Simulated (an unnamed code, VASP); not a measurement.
## One calculation of PtS2, two programs

INCAR

```
ALGO     = Normal         # electronic algorithm
DIPOL    = 0.5 0.5 0.397
EDIFF    = 1E-6           # SCF threshold, eV
ENCUT    = 400            # plane-wave cutoff, eV
GGA      = PE             # functional
GGA_COMPAT= False        
IDIPOL   = 3            
ISIF     = 2              # what is computed and relaxed
ISMEAR   = 0              # smearing method
IVDW     = 12             # dispersion correction
LASPH    = True           # aspherical terms in the spheres
LCHARG   = True           # write CHGCAR
LDIPOL   = True         
LELF     = True           # ELF
LREAL    = False          # projectors in reciprocal space
LVACPOTAV= True         
LVHAR    = True         
LWAVE    = False          # write WAVECAR
NBANDS   = 31             # bands
NELM     = 120            # most SCF steps
NELMDL   = -8           
PREC     = Accurate       # precision mode
SIGMA    = 0.1            # smearing width, eV
```

File KPOINTS:

```
k-points
0
Gamma
  12 12 1
```

POSCAR

```
PtS2
1.0
    3.4284635896      0.0000000000      0.0000000000
   -1.7142317948      2.9691365645      0.0000000000
    0.0000000000      0.0000000000     23.1690059799
Pt S
2 4
Direct
    0.0000000000      0.0000000000      0.2553951387
    1.4444444444      0.5555555556      0.5391579810
    0.3333333333      0.6666666667      0.3165652854
    0.3333333333      0.6666666667      0.1942249920
    1.1111111111     -0.1111111111      0.6003281277
    1.1111111111     -0.1111111111      0.4779878342
```

Input for the unnamed code:

```yaml
crystal:
  lattice:
    - [3.4284635896, 0.0, 0.0]
    - [-1.7142317948, 2.9691365645, 0.0]
    - [0.0, 0.0, 23.1690059799]
  atoms:
    - { symbol: Pt, position: [0.0, 0.0, 0.2553951387] }
    - { symbol: S, position: [0.3333333333, 0.6666666667, 0.3165652854] }
    - { symbol: S, position: [0.3333333333, 0.6666666667, 0.194224992] }
    - { symbol: Pt, position: [1.4444444444, 0.5555555556, 0.539157981] }
    - { symbol: S, position: [1.1111111111, -0.1111111111, 0.6003281277] }
    - { symbol: S, position: [1.1111111111, -0.1111111111, 0.4779878342] }
basis:
  ecutwfc: 420
kpoints:
  mp_grid: { grid: [12, 12, 1] }
hamiltonian:
  xc: pbe
  pseudopotentials: { kind: paw, paw: { folder: soft_1 } }
  dispersion: d3bj
scf:
  occupations: { method: gaussian, width: 0.1 }
output:
  forces: true
  eigenvalues: true
efield:
  axis: 3
  dipole_correction: true
  ramp_width: 0.04
```

Alike in both runs: task single point; functional PBE; dispersion D3(BJ); k mesh 12 × 12 × 1; occupations gaussian, width 0.1 eV; no spin polarisation.

|  | VASP | unnamed code |
| --- | --- | --- |
| version | VASP 6.6.1 | unnamed code |
| potentials or method | VASP PAW PBE potentials, release 64 (Pt, S), cutoff 400 eV | scalar-relativistic, plane waves, PAW |
| valence electrons in the cell | 44 | 60 |

```tsv
	VASP	unnamed code	unnamed code less VASP
gap on the k mesh at the Fermi level (eV)	none	none	-
rms of the force components (eV/Å)	0.074	0.078	+0.0036
work function, face that differs most (eV)	5.20	5.22	+0.018
```

A gap of «none» marks a metal or a gap that the smearing closes. VASP's potentials hold 44 valence electrons a cell and the unnamed code's 60, so a difference there can come from the potentials and not from the codes.

Spin-orbit coupling is off throughout.

Time and hardware:

|  | unnamed code | VASP |
| --- | --- | --- |
| wall time | 52 s | not given |
| run on | 1 thread | 1 core |
| processor | Arm Neoverse N1 | Intel Xeon 6975P-C |
| launch command | `dft run input.yaml --threads 1 --pin off --max-ram 3072MiB --backend cpu --events-out ev --progress --plain --runs-dir out` | `mpirun -np 1 vasp_std > vasp.out` |

Each time is that of a single run on a host shared with other jobs, which can slow it. A run may also have computed things that aren't shown. The unnamed code was a development build.
